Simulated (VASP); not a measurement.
Si3Br, 8 atoms in the cell. The structure is cubic, space group Fd-3m (No. 227). The conventional cell has a = 8.927 Å, b = 8.927 Å, c = 8.927 Å, α = 90.00°, β = 90.00°, γ = 90.00°. Si (site symmetry -3m) has 2 Si at 1.93 Å within 2.6 Å. Within 2.6 Å of Si (site symmetry -43m) lie 4 Si at 1.93 Å. Within 4.9 Å of Br (site symmetry -43m) lie 22 Si at 3.70 to 4.46 Å and 4 Br at 3.87 Å. The cell was generated, and may not be a known phase.

```yaml
Program: VASP 6.6.1
Task: relaxation of cell and atoms
Functional: PBE
Potentials_or_basis: VASP PAW PBE potentials, release 64 (Si, Br)
Cutoff: 500 eV
k_mesh: 3 × 3 × 3
Occupations: gaussian, width 0.2 eV
Spin: no spin polarisation
Dipole_correction: no
Further_INCAR_settings: ALGO = Normal; EDIFF = 1e-07; IBRION = 2; EDIFFG = -0.08; NSW = 36; ISIF = 3
```

Potentials or basis: VASP PAW PBE potentials, release 64 (Si, Br).

Run with:

```sh
$ cat potpaw_PBE.64/Si/POTCAR potpaw_PBE.64/Br/POTCAR > POTCAR
$ mpirun -np 1 vasp_std > vasp.out
```

Hardware: 1 thread of Intel(R) Xeon(R) Processor (Emerald Rapids) (shared host).

Question: How long does it take, and how much memory?

Answer: It took 99 s on 1 thread of Intel(R) Xeon(R) Processor (Emerald Rapids), with other jobs on the host, peak memory 0.32 GiB. Counts: scf iterations 63, k points 4, ion steps 4.
